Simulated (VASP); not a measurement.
Write the native input for VASP 6.6.1 that does the following.

| Quantity | Value |
| --- | --- |
| Task | single point |
| Functional | PBE |
| Potentials or basis | VASP PAW PBE potentials, release 64 (Be, Cd, Se) |
| Cutoff | 600 eV |
| k mesh | 2 × 2 × 3 |
| Occupations | gaussian, width 0.15 eV |
| Spin | no spin polarisation |
| Dipole correction | no |
| Further INCAR settings | ALGO = Normal; EDIFF = 1e-06; NBANDS = 26 |

The structure of Be2CdSe3 lies in POSCAR:

```
Be2CdSe3
1.0
    5.0051842958      0.0000000000      0.0000000000
    0.0000000000      5.0051842958      0.0000000000
    0.0000000000      0.0000000000      5.1791523907
Be Cd Se
2 1 3
Direct
    0.0000000000      0.5000000000      0.5000000000
    0.5000000000      0.0000000000      0.5000000000
    0.0000000000      0.0000000000      0.5000000000
    0.5000000000      0.5000000000      0.0000000000
    0.0000000000      0.0000000000      0.0000000000
    0.5000000000      0.5000000000      0.5000000000
```

The cell was generated, and may not be a known phase.

One way to write it, as run:

INCAR

```
SYSTEM = Be2CdSe3
PREC = Accurate ; ENCUT = 600
EDIFF = 1E-6 ; ISMEAR = 0
SIGMA = 0.15 ; LREAL = .FALSE.
LASPH = .TRUE. ; NELM = 120
ALGO = Normal ; ISIF = 2
LWAVE = .FALSE. ; LCHARG = .FALSE.
GGA = PE ; NBANDS = 26
GGA_COMPAT = .FALSE.
```

KPOINTS

```
regular mesh
0
G
  2 2 3
  0 0 0
```

Potentials or basis: VASP PAW PBE potentials, release 64 (Be, Cd, Se).

The run is started by

```sh
$ cat potpaw_PBE.64/Be/POTCAR potpaw_PBE.64/Cd/POTCAR potpaw_PBE.64/Se/POTCAR > POTCAR
$ mpirun -np 1 vasp_std > vasp.out
```

It gave:

| Quantity | Value |
| --- | --- |
| Pressure | 0.2 GPa |
| Band gap on the k mesh | zero (bands 17 and 18 overlap by 0.83 eV) |

Caveat: the k points lie up to 0.63 Å⁻¹ apart, too coarse for converged energies and pressures of a metal.

Run time: 30 s on 1 thread of Intel(R) Xeon(R) Processor (Emerald Rapids), with other jobs on the host, peak memory 0.24 GiB.
